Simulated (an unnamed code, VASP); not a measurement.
# One calculation of Ti3As4, two programs

```
Ti As
1.0
     5.59795    0.00000    0.00000
     0.00000    5.59795    0.00000
     0.00000    0.00000    5.59795
Ti As
3 4
Direct
  0.00000 0.00000 0.50000
  0.50000 0.00000 0.00000
  0.00000 0.50000 0.00000
  0.73408 0.73408 0.73408
  0.26592 0.26592 0.73408
  0.26592 0.73408 0.26592
  0.73408 0.26592 0.26592
```

Change from the starting cell: species swapped into the Ge3As4 type (P-43m, No. 215).

Alike in both runs: functional PBE; k mesh 6 × 6 × 6; occupations gaussian, width 0.02 eV; no spin polarisation.

The unnamed code relaxed the structure, and its values are those at the end. VASP's run is a single point on that final structure, the one shown.

|  | VASP | unnamed code |
| --- | --- | --- |
| version | VASP 6.6.1 | unnamed code |
| potentials or method | VASP PAW PBE potentials, release 64 (Ti_sv, As) | scalar-relativistic, plane waves, PAW |
| plane-wave cutoff (eV) | 520 | 420 |
| valence electrons in the cell | 56 | 96 |

VASP gave:

```
gap on the k mesh at the Fermi level (eV) : 0.67
least direct gap on the mesh (eV)         : 0.75
pressure (GPa)                            : 0.1
rms of the force components (eV/Å)        : 0.007
```

Estimate the unnamed code's values.

gap on the k mesh at the Fermi level (eV): 0.68; least direct gap on the mesh (eV): 0.76; pressure (GPa): 0.0; rms of the force components (eV/Å): 0.001.

VASP's potentials hold 56 valence electrons a cell and the unnamed code's 96, so a difference there can come from the potentials and not from the codes.

Cost of the runs:

- unnamed code: 154 s of wall time on 1 thread of an Arm Neoverse N1, started by `dft run input.yaml --threads 1 --pin off --max-ram 2560MiB --backend cpu --events-out ev --progress --plain --runs-dir out`.

Each time is that of a single run on a shared host, so it is rough. The unnamed code's time covers its whole relaxation, of 4 steps. The unnamed code was a development build.
